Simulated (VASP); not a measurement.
Write the native input for VASP 6.6.1 that does the following.

* Task: single point
* Functional: PBEsol
* Potentials or basis: VASP PAW PBE potentials, release 64 (Re)
* Cutoff: 600 eV
* k mesh: 18 × 18 × 18
* Occupations: fermi-dirac, width 0.1 eV
* Spin: no spin polarisation
* Dipole correction: no
* Further INCAR settings: ALGO = Normal; EDIFF = 1e-06; NBANDS = 10

The structure of Re lies in POSCAR:

```
Re
1.0
    0.0000000000      1.9405031901      1.9405031901
    1.9405031901      0.0000000000      1.9405031901
    1.9405031901      1.9405031901      0.0000000000
Re
1
Direct
    0.0000000000      0.0000000000      0.0000000000
```

This isn't the form of Re at room conditions, which is hcp.

The input as run:

INCAR

```
  PREC = Accurate
  ENCUT = 600
  EDIFF = 1E-6
  ISMEAR = -1
  SIGMA = 0.1
  LREAL = False
  LASPH = True
  NELM = 120
  ALGO = Normal
  ISIF = 2
  LWAVE = False
  LCHARG = False
  GGA = PS
  NBANDS = 10
  GGA_COMPAT = False
```

KPOINTS

```
regular mesh
0
Gamma
  18 18 18
```

Potentials or basis: VASP PAW PBE potentials, release 64 (Re).

Launch:

```console
$ cat potpaw_PBE.64/Re/POTCAR > POTCAR
$ mpirun -np 1 vasp_std > vasp.out
```

It gave:

```yaml
Pressure: 0.0 GPa
Band_gap_on_the_k_mesh: zero (an odd number of electrons rules out a gap without spin polarisation)
```

Caveat: the PAW data sets were made with another functional, which shifts forces and pressure a little; spin-orbit coupling is left out, which moves the levels of the heavy elements.

Wall time 17 s on 1 thread of Intel Xeon 8481C, with other jobs on the host, peak memory 0.17 GiB.
